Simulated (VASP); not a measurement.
# Mg3TiN3 (P6_3/m) in VASP: relaxation of cell and atoms with PBE

Aim: the relaxation of cell and atoms of Mg3TiN3 with PBE.

Everything below comes from runs of VASP 6.6.1. Logs are shortened: lines on timing, memory, paths and dates and some standing lists are left out, and cuts for length are marked.

## Step 1: The cell of the first run

The structure is hexagonal, space group P6_3/m (No. 176). Conventional cell: a = 6.570 Å, b = 6.570 Å, c = 4.900 Å, α = 90.00°, β = 90.00°, γ = 120.00°. Mg (site symmetry m) has 5 N at 2.07 to 2.48 Å and 1 Ti at 2.66 Å within 2.7 Å. Within 2.4 Å of Ti (site symmetry -6) lie 3 N at 1.84 Å. N (site symmetry m) has 1 Ti at 1.84 Å and 5 Mg at 2.07 to 2.48 Å within 2.5 Å.

## Step 2: Relaxation of cell and atoms, PBE, collinear spin

The input, INCAR:

```
SYSTEM = Mg3TiN3
PREC = Accurate
ENCUT = 800
EDIFF = 1E-7
ISMEAR = 0
SIGMA = 0.15
LREAL = .FALSE.
LASPH = .TRUE.
NELM = 300
ALGO = All
ISIF = 3
LWAVE = .FALSE.
LCHARG = .FALSE.
ISPIN = 2
MAGMOM = 0 0 0 0 0 0 1 1 0 0 0 0 0 0
LORBIT = 11
LMAXMIX = 4
GGA = PE
IBRION = 2
NSW = 36
EDIFFG = -0.08
GGA_COMPAT = .FALSE.
NELMIN = 4
ISEARCH = 1
KPAR = 4
```

The input, KPOINTS:

```
Automatic mesh
0
G
  2 2 3
  0 0 0
```

The input, POSCAR:

```
Mg3TiN3
1.0
    6.5700000000      0.0000000000      0.0000000000
   -3.2850000000      5.6897869000      0.0000000000
    0.0000000000      0.0000000000      4.9000000000
Mg Ti N
6 2 6
Direct
    0.0800000000      0.3500000000      0.7500000000
    0.6500000000      0.7300000000      0.7500000000
    0.2700000000      0.9200000000      0.7500000000
    0.7300000000      0.0800000000      0.2500000000
    0.3500000000      0.2700000000      0.2500000000
    0.9200000000      0.6500000000      0.2500000000
    0.6666666700      0.3333333300      0.7500000000
    0.3333333300      0.6666666700      0.2500000000
    0.3860000000      0.3330000000      0.7500000000
    0.6670000000      0.0530000000      0.7500000000
    0.9470000000      0.6140000000      0.7500000000
    0.0530000000      0.3860000000      0.2500000000
    0.6140000000      0.6670000000      0.2500000000
    0.3330000000      0.9470000000      0.2500000000
```

Potentials or basis: VASP PAW PBE potentials, release 64 (Mg, Ti_sv, N).

On the command line:

```
$ cat potpaw_PBE.64/Mg/POTCAR potpaw_PBE.64/Ti_sv/POTCAR potpaw_PBE.64/N/POTCAR > POTCAR
$ mpirun -np 4 vasp_std > vasp.out
```

OUTCAR:

```text
SYSTEM = Mg3TiN3
   PREC = Accurate
   ENCUT = 800
   EDIFF = 1E-7
   ISMEAR = 0
   LREAL = .FALSE.
   LASPH = .TRUE.
   NELM = 300
   ISIF = 3
   ISPIN = 2
   LORBIT = 11
   GGA = PE
   IBRION = 2
   NSW = 36
   EDIFFG = -0.08
   NELMIN = 4

 ion  position               nearest neighbor table
   1  0.080  0.350  0.750-   9 2.07  11 2.30  10 2.42  12 2.48  12 2.48   7 2.66   8 3.10   8 3.10
                             4 3.22   4 3.22   5 3.22   5 3.22   3 3.30   2 3.30   6 3.61   6 3.61
   2  0.650  0.730  0.750-  10 2.07   9 2.30  11 2.42  13 2.48  13 2.48   7 2.66   8 3.10   8 3.10
                             4 3.22   4 3.22   6 3.22   6 3.22   1 3.30   3 3.30   5 3.61   5 3.61
   3  0.270  0.920  0.750-  11 2.07  10 2.30   9 2.42  14 2.48  14 2.48   7 2.66   8 3.10   8 3.10
                             5 3.22   5 3.22   6 3.22   6 3.22   1 3.30   2 3.30   4 3.61   4 3.61
   4  0.730  0.080  0.250-  12 2.07  14 2.30  13 2.42  10 2.48  10 2.48   8 2.66   7 3.10   7 3.10
                             2 3.22   2 3.22   1 3.22   1 3.22   6 3.30   5 3.30   3 3.61   3 3.61
   5  0.350  0.270  0.250-  14 2.07  13 2.30  12 2.42   9 2.48   9 2.48   8 2.66   7 3.10   7 3.10
                             3 3.22   3 3.22   1 3.22   1 3.22   6 3.30   4 3.30   2 3.61   2 3.61
   6  0.920  0.650  0.250-  13 2.07  12 2.30  14 2.42  11 2.48  11 2.48   8 2.66   7 3.10   7 3.10
                             3 3.22   3 3.22   2 3.22   2 3.22   4 3.30   5 3.30   1 3.61   1 3.61
   7  0.667  0.333  0.750-  10 1.84  11 1.84   9 1.84   1 2.66   3 2.66   2 2.66   4 3.10   4 3.10
                             6 3.10   6 3.10   5 3.10   5 3.10
   8  0.333  0.667  0.250-  14 1.84  12 1.84  13 1.84   6 2.66   4 2.66   5 2.66   3 3.10   3 3.10
                             1 3.10   1 3.10   2 3.10   2 3.10
   9  0.386  0.333  0.750-   7 1.84   1 2.07   2 2.30   3 2.42   5 2.48   5 2.48
  10  0.667  0.053  0.750-   7 1.84   2 2.07   3 2.30   1 2.42   4 2.48   4 2.48
  11  0.947  0.614  0.750-   7 1.84   3 2.07   1 2.30   2 2.42   6 2.48   6 2.48
  12  0.053  0.386  0.250-   8 1.84   4 2.07   6 2.30   5 2.42   1 2.48   1 2.48
  13  0.614  0.667  0.250-   8 1.84   6 2.07   5 2.30   4 2.42   2 2.48   2 2.48
  14  0.333  0.947  0.250-   8 1.84   5 2.07   4 2.30   6 2.42   3 2.48   3 2.48

  LATTYP: Found a hexagonal cell.
 ALAT       =     6.5700000000
 C/A-ratio  =     0.7458143075

  Lattice vectors:

 A1 = (   6.5700000000,   0.0000000000,   0.0000000000)
 A2 = (  -3.2850000000,   5.6897869000,   0.0000000000)
 A3 = (   0.0000000000,   0.0000000000,   4.9000000000)

Analysis of symmetry for initial positions (statically):
=====================================================================
 Subroutine PRICEL returns:
 Original cell was already a primitive cell.

 Routine SETGRP: Setting up the symmetry group for a
 hexagonal supercell.

 Subroutine GETGRP returns: Found 12 space group operations
 (whereof  6 operations were pure point group operations)
 out of a pool of 24 trial point group operations.

The static configuration has the point symmetry S_6 .
 The point group associated with its full space group is C_6h.

Analysis of symmetry for dynamics (positions and initial velocities):
=====================================================================
 Subroutine PRICEL returns:
 Original cell was already a primitive cell.

 Routine SETGRP: Setting up the symmetry group for a
 hexagonal supercell.
[... 310 lines left out ...]
  FREE ENERGIE OF THE ION-ELECTRON SYSTEM (eV)
  ---------------------------------------------------
  free  energy   TOTEN  =       -84.0813765654 eV

  energy  without entropy=      -84.0702678308  energy(sigma->0) =      -84.07582220

 E-fermi :   4.5257     XC(G=0): -10.0249

 val. band max:        4.5239746090   @ k =   0.5000  -0.0000   0.3333
 cond. band min:       4.7929608034   @ k =   0.0000   0.0000   0.3333
 fundamental gap:      0.2689861944
 Fermi energy:         4.5257484315

 spin component 1

 k-point     1 :       0.0000    0.0000    0.0000
  band No.  band energies     occupation
      1     -52.3742      1.00000
      2     -52.3741      1.00000
      3     -28.8066      1.00000
      4     -28.8057      1.00000
      5     -28.6508      1.00000
      6     -28.6508      1.00000
[... 352 lines left out ...]
     41       7.8277      0.00000
     42       7.8369      0.00000

[... ionic steps 4 to 25 ...]

--------------------------------------- Ionic step       26  -------------------------------------------

 number of electron      66.0000003 magnetization       0.6656232

------------------------ aborting loop because EDIFF is reached ----------------------------------------
[... 91 lines left out ...]
--------------------------------------- Ionic step       28  -------------------------------------------

 number of electron      66.0000001 magnetization       0.6655538

 Free energy of the ion-electron system (eV)
  ---------------------------------------------------
  ext. energy  EPLUGINS =         0.00000000
  ---------------------------------------------------
  free energy    TOTEN  =       -86.56392341 eV

  energy without entropy =      -86.51573879  energy(sigma->0) =      -86.53983110

 E-fermi :   4.0518     XC(G=0):  -9.8973

 val. band max:        4.0327005183   @ k =   0.5000  -0.0000   0.3333
 cond. band min:       4.0582234841   @ k =   0.5000  -0.0000   0.3333
 fundamental gap:      0.0255229658
 Fermi energy:         4.0518387173

 spin component 1

 k-point     1 :       0.0000    0.0000    0.0000
  band No.  band energies     occupation
      1     -52.5722      1.00000
      2     -52.5720      1.00000
      3     -29.0322      1.00000
      4     -29.0314      1.00000
      5     -28.8269      1.00000
      6     -28.8269      1.00000
[... 393 lines left out ...]
  FREE ENERGIE OF THE ION-ELECTRON SYSTEM (eV)
  ---------------------------------------------------
  free  energy   TOTEN  =       -86.5639234067 eV

  energy  without entropy=      -86.5157387945  energy(sigma->0) =      -86.53983110

 reached required accuracy - stopping structural energy minimisation

 total charge

# of ion       s       p       d       tot
------------------------------------------
    1        0.169   0.169   0.056   0.394
    2        0.169   0.169   0.056   0.394
    3        0.169   0.169   0.056   0.394
    4        0.169   0.169   0.056   0.394
    5        0.169   0.169   0.056   0.394
    6        0.169   0.169   0.056   0.394
    7        2.244   6.245   1.996  10.484
    8        2.244   6.245   1.996  10.484
    9        1.249   2.442   0.000   3.691
   10        1.249   2.442   0.000   3.691
   11        1.249   2.442   0.000   3.691
   12        1.249   2.442   0.000   3.691
   13        1.249   2.442   0.000   3.691
   14        1.249   2.442   0.000   3.691
--------------------------------------------------
tot         12.994  28.158   4.327  45.479

 magnetization (x)

# of ion       s       p       d       tot
------------------------------------------
    1        0.000   0.003   0.001   0.004
    2        0.000   0.003   0.001   0.004
    3        0.000   0.003   0.001   0.004
    4        0.000   0.003   0.001   0.004
    5        0.000   0.003   0.001   0.004
    6        0.000   0.003   0.001   0.004
    7        0.011   0.003   0.118   0.132
    8        0.011   0.003   0.118   0.132
    9        0.000   0.003   0.000   0.004
   10        0.000   0.003   0.000   0.004
   11        0.000   0.003   0.000   0.004
   12        0.000   0.003   0.000   0.004
   13        0.000   0.003   0.000   0.004
   14        0.000   0.003   0.000   0.004
--------------------------------------------------
tot          0.024   0.044   0.242   0.311
```

Wall time 64 min (4 MPI ranks of Intel Xeon Platinum 8488C (Sapphire Rapids), shared host); peak memory 0.78 GiB.

Results:

* Free energy: -86.5639 eV
* Relaxed volume: 13.59 Å³/atom
* Relaxed cell: a = 7.143 Å, b = 7.143 Å, c = 4.307 Å, α = 90.00°, β = 90.00°, γ = 120.00°
* Space group after relaxing (to 0.1 Å): P6_3/m (No. 176)
* Energy gained by relaxing: 210.0 meV/atom
* Ionic steps: 28
* Pressure after relaxing: 0.5 GPa
* Largest force after relaxing: 0.075 eV/Å
* Net moment: 0.67 μB per cell
* Site moments: Mg +0.00; Ti +0.13; N +0.00 μB
* Valence electrons inside the program's atomic spheres: Mg 0.39; Ti 10.48; N 3.69

Forces in eV/Å, atoms in the order of the input:
```
Mg  -0.009  0.046  0.000
Mg  -0.036 -0.031  0.000
Mg   0.045 -0.015  0.000
Mg  -0.045  0.015  0.000
Mg   0.036  0.031  0.000
Mg   0.009 -0.046  0.000
Ti   0.000  0.000  0.000
Ti   0.000  0.000  0.000
N    0.016 -0.073  0.000
N    0.055  0.051  0.000
N   -0.071  0.023  0.000
N    0.071 -0.023  0.000
N   -0.016  0.073  0.000
N   -0.055 -0.051  0.000
```

The path:
| step | energy change (eV) | largest force (eV/Å) | pressure (GPa) | volume (Å³) |
| --- | --- | --- | --- | --- |
| 1 | 0.0000 | 1.6160 | 3.13 | 183.17 |
| 2 | -0.3820 | 1.4133 | -6.60 | 189.88 |
| 3 | -0.4574 | 1.0155 | -4.13 | 187.87 |
| 4 | -0.9331 | 0.9236 | -2.44 | 181.89 |
| 5 | -1.2653 | 0.9747 | 1.25 | 173.79 |
| 6 | -1.6062 | 0.5562 | 3.42 | 173.90 |
| 7 | -1.6570 | 0.8337 | 4.98 | 173.95 |
| 8 | -1.8466 | 0.7137 | 2.89 | 177.21 |
| 9 | -2.1340 | 0.4160 | -2.09 | 187.12 |
| 10 | -2.1464 | 0.3980 | -2.97 | 189.28 |
| 11 | -2.2483 | 0.4081 | -1.90 | 188.10 |
| 12 | -2.3458 | 0.4829 | 0.59 | 185.62 |
| 13 | -2.4394 | 0.4638 | 0.42 | 185.98 |
| 14 | -2.6687 | 0.3787 | 0.13 | 187.03 |
| 15 | -2.8277 | 0.2656 | 0.47 | 189.01 |
| 16 | -2.8355 | 0.2224 | 0.28 | 188.59 |
| 17 | -2.8660 | 0.4229 | -1.08 | 190.26 |
| 18 | -2.8672 | 0.3596 | -0.87 | 189.99 |
| 19 | -2.8923 | 0.2166 | -0.19 | 189.41 |
| 20 | -2.8993 | 0.1392 | 0.40 | 188.93 |
| 21 | -2.9079 | 0.1041 | 0.25 | 189.57 |
| 22 | -2.9118 | 0.1972 | 0.07 | 190.45 |
| 23 | -2.9176 | 0.1169 | -0.28 | 191.01 |
| 24 | -2.9206 | 0.0948 | -0.72 | 191.75 |
| 25 | -2.9261 | 0.0961 | -0.28 | 191.04 |
| 26 | -2.9284 | 0.1059 | 0.29 | 190.17 |
| 27 | -2.9325 | 0.0839 | 0.33 | 190.20 |
| 28 | -2.9400 | 0.0749 | 0.47 | 190.28 |

Final structure:
```
Mg Ti N
1.0
     7.14275    0.00000    0.00000
    -3.57138    6.18580    0.00000
     0.00000    0.00000    4.30668
Mg Ti N
6 2 6
Cartesian
  -0.2062 1.9824 3.2300
  1.9576 5.0160 3.2300
  -1.7514 5.3732 3.2300
  5.3228 0.8126 1.0767
  1.6137 1.1698 1.0767
  3.7776 4.2034 1.0767
  3.5714 2.0619 3.2300
  0.0000 4.1239 1.0767
  1.8274 1.3196 3.2300
  5.0863 0.9227 3.2300
  3.8005 3.9435 3.2300
  -0.2291 2.2423 1.0767
  1.7440 4.8662 1.0767
  -1.5149 5.2631 1.0767
```

Caveat: the k points lie up to 0.51 Å⁻¹ apart in the final cell; a moment this small can come from the mesh or the smearing; the relaxation stopped at a loose force limit of 0.08 eV/Å, so its end isn't a converged minimum.
